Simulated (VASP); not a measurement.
# NiGe (Pnma) in VASP: notebook, part 2 of 2

VASP 6.6.1.

**3. Single point, PBE**

Contents of INCAR:

```
PREC = Accurate ; ENCUT = 520
EDIFF = 1E-7 ; ISMEAR = 1
SIGMA = 0.1 ; LREAL = Auto
LASPH = True ; NELM = 80
ALGO = Normal ; ISIF = 2
LWAVE = False ; LCHARG = False
GGA = PE ; NBANDS = 214
ISYM = 0 ; LUSENCCL = False
```

Contents of KPOINTS:

```
regular mesh
0
Gamma
  4 3 4
```

Contents of POSCAR:

```
NiGe
1.0
   -5.3940674199      3.4839932559      5.8446087931
    5.3940674199     -3.4839932559      5.8446087931
    5.3940674199      3.4839932559     -5.8446087931
Ni Ge
16 16
Direct
    0.4704075453      0.0981652646      0.8777577193
    0.4704075453      0.5981652646      0.3777577193
    0.9704075453      0.0981652646      0.3777577193
    0.9704075453      0.5981652646      0.8777577193
    0.0295924547      0.4018347354      0.1222422807
    0.0295924547      0.9018347354      0.6222422807
    0.5295924547      0.4018347354      0.6222422807
    0.5295924547      0.9018347354      0.1222422807
    0.0295924547      0.4073501740      0.6277577193
    0.0295924547      0.9073501740      0.1277577193
    0.5295924547      0.4073501740      0.1277577193
    0.5295924547      0.9073501740      0.6277577193
    0.4704075453      0.0926498260      0.3722422807
    0.4704075453      0.5926498260      0.8722422807
    0.9704075453      0.0926498260      0.8722422807
    0.9704075453      0.5926498260      0.3722422807
    0.1687574195      0.3889509276      0.4701935081
    0.1687574195      0.8889509276      0.9701935081
    0.6687574195      0.3889509276      0.9701935081
    0.6687574195      0.8889509276      0.4701935081
    0.3312425805      0.1110490724      0.5298064919
    0.3312425805      0.6110490724      0.0298064919
    0.8312425805      0.1110490724      0.0298064919
    0.8312425805      0.6110490724      0.5298064919
    0.3312425805      0.3014360885      0.2201935081
    0.3312425805      0.8014360885      0.7201935081
    0.8312425805      0.3014360885      0.7201935081
    0.8312425805      0.8014360885      0.2201935081
    0.1687574195      0.1985639115      0.7798064919
    0.1687574195      0.6985639115      0.2798064919
    0.6687574195      0.1985639115      0.2798064919
    0.6687574195      0.6985639115      0.7798064919
```

Potentials or basis: VASP PAW PBE potentials, release 64 (Ni, Ge_d).

Launch:

```sh
cat potpaw_PBE.64/Ni/POTCAR potpaw_PBE.64/Ge_d/POTCAR > POTCAR
mpirun -np 1 vasp_std > vasp.out
```

OUTCAR:

```text
PREC = Accurate
   ENCUT = 520
   EDIFF = 1E-7
   ISMEAR = 1
   LREAL = Auto
   LASPH = True
   NELM = 80
   ISIF = 2
   GGA = PE
   ISYM = 0

 ion  position               nearest neighbor table
   1  0.470  0.098  0.878-  26 2.35  21 2.41  23 2.41  31 2.47  29 2.47  19 2.52  12 2.78  11 2.78
                             8 2.83   6 2.83
   2  0.470  0.598  0.378-  25 2.35  22 2.41  24 2.41  32 2.47  30 2.47  20 2.52  11 2.78  12 2.78
                             7 2.83   5 2.83
   3  0.970  0.098  0.378-  28 2.35  23 2.41  21 2.41  29 2.47  31 2.47  17 2.52  10 2.78   9 2.78
                             6 2.83   8 2.83
   4  0.970  0.598  0.878-  27 2.35  24 2.41  22 2.41  30 2.47  32 2.47  18 2.52   9 2.78  10 2.78
                             5 2.83   7 2.83
   5  0.030  0.402  0.122-  30 2.35  17 2.41  19 2.41  27 2.47  25 2.47  23 2.52  16 2.78  15 2.78
                             4 2.83   2 2.83
   6  0.030  0.902  0.622-  29 2.35  18 2.41  20 2.41  28 2.47  26 2.47  24 2.52  15 2.78  16 2.78
                             3 2.83   1 2.83
   7  0.530  0.402  0.622-  32 2.35  19 2.41  17 2.41  25 2.47  27 2.47  21 2.52  14 2.78  13 2.78
                             2 2.83   4 2.83
   8  0.530  0.902  0.122-  31 2.35  20 2.41  18 2.41  26 2.47  28 2.47  22 2.52  13 2.78  14 2.78
                             1 2.83   3 2.83
   9  0.030  0.407  0.628-  17 2.35  29 2.41  31 2.41  22 2.47  24 2.47  27 2.52   4 2.78   3 2.78
[... 5251 lines left out ...]

 [bands above 204 left out]

------------------------ aborting loop because EDIFF is reached ----------------------------------------

  FORCE on cell =-STRESS in cart. coord.  units (eV):
  Direction    XX          YY          ZZ          XY          YZ          ZX
  --------------------------------------------------------------------------------------
  -------------------------------------------------------------------------------------
  Total       -0.0485822      1.0789758      0.1294317      0.1156434      0.4739281      0.1442245
  in kB       -0.1771651      3.9347142      0.4720002      0.4217182      1.7282794      0.5259452
  external PRESSURE =       1.4098497 kB  Pullay stress =       0.0000000 kB

 VOLUME and BASIS-vectors are now :
 -----------------------------------------------------------------------------
  energy-cutoff  :      520.00
  volume of cell :      439.35
      direct lattice vectors                 reciprocal lattice vectors
    -5.394067420  3.483993256  5.844608793     0.000000000  0.143513481  0.085548925
     5.394067420 -3.483993256  5.844608793     0.092694429  0.000000000  0.085548925
     5.394067420  3.483993256 -5.844608793     0.092694429  0.143513481  0.000000000

 POSITION                                       TOTAL-FORCE (eV/Angst)
 -----------------------------------------------------------------------------------
      2.72678      4.35499     -1.80706         0.002499      0.006677     -0.016435
      2.72678      0.87100      4.03754         0.002475      0.006687     -0.016422
     -2.66728      4.35499      4.03754         0.002499      0.006685     -0.016448
      2.72678      4.35499      4.03754         0.002519      0.006676     -0.016445
      2.66728     -0.87100      1.80706        -0.002474     -0.006682      0.016414
      8.06135     -0.87100      1.80706        -0.002510     -0.006682      0.016436
[... 24 lines left out ...]
     -1.02696      2.61299      3.43379         0.006222      0.004173      0.008155
      4.36711      2.61299      3.43379         0.006202      0.004206      0.008204
 -----------------------------------------------------------------------------------
    total drift:                               -0.000007      0.000010      0.000089

  FREE ENERGIE OF THE ION-ELECTRON SYSTEM (eV)
  ---------------------------------------------------
  free  energy   TOTEN  =      -169.6220917631 eV

  energy  without entropy=     -169.6201568017  energy(sigma->0) =     -169.62144678
```

OSZICAR:

```text
N       E                     dE             d eps       ncg     rms          rms(c)
DAV:   1     0.656743795936E+04    0.65674E+04   -0.13538E+05 11616   0.477E+03
DAV:   2     0.148508494483E+04   -0.50824E+04   -0.49442E+04 11128   0.137E+03
[... 13 lines left out ...]
DAV:  16    -0.169622094736E+03    0.31682E-03   -0.81989E-04 14600   0.220E-01    0.454E-02
DAV:  17    -0.169622103729E+03   -0.89932E-05   -0.24261E-04 15872   0.124E-01    0.429E-02
DAV:  18    -0.169622094198E+03    0.95317E-05   -0.80973E-05 15520   0.889E-02    0.143E-02
DAV:  19    -0.169622092749E+03    0.14490E-05   -0.17908E-05 12544   0.520E-02    0.857E-03
DAV:  20    -0.169622092628E+03    0.12024E-06   -0.42662E-06 12400   0.207E-02    0.680E-03
DAV:  21    -0.169622091715E+03    0.91354E-06   -0.10435E-06 10288   0.135E-02    0.214E-03
DAV:  22    -0.169622091763E+03   -0.48212E-07   -0.57092E-07  9208   0.771E-03
   1 F= -.16962209E+03 E0= -.16962145E+03  d E =-.193496E-02
```

stdout:

```text
Offloading initialized ...    1 GPUs detected
 POSCAR found type information on POSCAR NiGe
 POSCAR found :  2 types and      32 ions
 scaLAPACK will be used selectively (only on CPU)
 LDA part: xc-table for (Slater+PW92), standard interpolation
 -----------------------------------------------------------------------------
|                                                                             |
|           W    W    AA    RRRRR   N    N  II  N    N   GGGG   !!!           |
[... 13 lines left out ...]
|                                                                             |
 -----------------------------------------------------------------------------

 POSCAR, INCAR and KPOINTS ok, starting setup
 FFT: planning ... GRIDC
 FFT: planning ... GRID_SOFT
 FFT: planning ... GRID
 WAVECAR not read
 entering main loop
```

Wall time 25 min (1 × NVIDIA H100 80GB with 1 thread of AMD EPYC 7R13 (Zen 3), shared host); peak memory 2.6 GiB.

Results:

```yaml
Free_energy: -169.6221 eV
Pressure: 0.1 GPa
Largest_force: 0.041 eV/Å
Band_gap_on_the_k_mesh: zero (bands 192 and 193 overlap by 0.55 eV)
```

Forces on the atoms (eV/Å):
```
Ni   0.002  0.007 -0.016
Ni   0.002  0.007 -0.016
Ni   0.002  0.007 -0.016
Ni   0.003  0.007 -0.016
Ni  -0.002 -0.007  0.016
Ni  -0.003 -0.007  0.016
Ni  -0.002 -0.007  0.016
Ni  -0.003 -0.007  0.016
Ni   0.034 -0.005  0.023
Ni   0.034 -0.005  0.023
Ni   0.034 -0.005  0.023
Ni   0.034 -0.005  0.023
Ni  -0.034  0.004 -0.023
Ni  -0.034  0.005 -0.023
Ni  -0.034  0.005 -0.023
Ni  -0.034  0.005 -0.023
Ge  -0.015  0.005  0.006
Ge  -0.015  0.005  0.006
Ge  -0.015  0.005  0.006
Ge  -0.015  0.005  0.006
Ge   0.015 -0.005 -0.006
Ge   0.015 -0.005 -0.006
Ge   0.015 -0.005 -0.006
Ge   0.015 -0.005 -0.006
Ge  -0.006 -0.004 -0.008
Ge  -0.006 -0.004 -0.008
Ge  -0.006 -0.004 -0.008
Ge  -0.006 -0.004 -0.008
Ge   0.006  0.004  0.008
Ge   0.006  0.004  0.008
Ge   0.006  0.004  0.008
Ge   0.006  0.004  0.008
```

Spin polarisation is off, so any magnetic state and its effect on volume and gap are missing.
